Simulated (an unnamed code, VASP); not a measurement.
## ZnS3: VASP beside the unnamed code

```
Zn S
1.0
     5.71265    0.00000    0.07518
     0.00000    6.98501    0.00000
    -2.73720    0.00000    5.43993
Zn S
2 6
Direct
  0.89000 0.75406 0.89059
  0.89000 0.24594 0.89059
  0.62984 0.00000 0.60631
  0.76631 0.50000 0.07301
  0.98069 0.00000 0.56653
  0.64444 0.50000 0.34432
  0.21283 0.00000 0.95068
  0.98319 0.50000 0.67711
```

Change from the starting cell: the structure that the rattled cell fell into.

Alike in both runs: functional PBE; k mesh 4 × 4 × 4; occupations gaussian, width 0.1 eV; no spin polarisation.

The unnamed code relaxed the structure, and its values are those at the end. VASP's run is a single point on that final structure, the one shown.

|  | VASP | unnamed code |
| --- | --- | --- |
| version | VASP 6.6.1 | unnamed code |
| potentials or method | VASP PAW PBE potentials, release 64 (Zn, S), cutoff 520 eV | scalar-relativistic, plane waves, PAW |
| valence electrons in the cell | 60 | 60 |

The unnamed code gave:

| Quantity | Value |
| --- | --- |
| gap on the k mesh at the Fermi level (eV) | 1.15 |
| least direct gap on the mesh (eV) | 1.37 |
| pressure (GPa) | 0.0 |
| rms of the force components (eV/Å) | 0.020 |

Problem. What did VASP give for the same quantities?

Solution. gap on the k mesh at the Fermi level (eV): 1.18; least direct gap on the mesh (eV): 1.40; pressure (GPa): -0.2; rms of the force components (eV/Å): 0.058.

Run times:

|  | VASP | unnamed code |
| --- | --- | --- |
| wall time | not given | 153 s |
| run on | 1 core | 1 thread |
| processor | AMD EPYC 7R13 | Intel Xeon at 2.7 GHz |
| launch command | `mpirun -np 1 vasp_std > vasp.out` | `dft run input.yaml --threads 1 --pin off --max-ram 2560MiB --backend cpu --events-out ev --progress --plain --runs-dir out` |

Each run was timed once on a shared host, so it is rough. The unnamed code's time covers its whole relaxation, of 7 steps. The unnamed code was a development build.
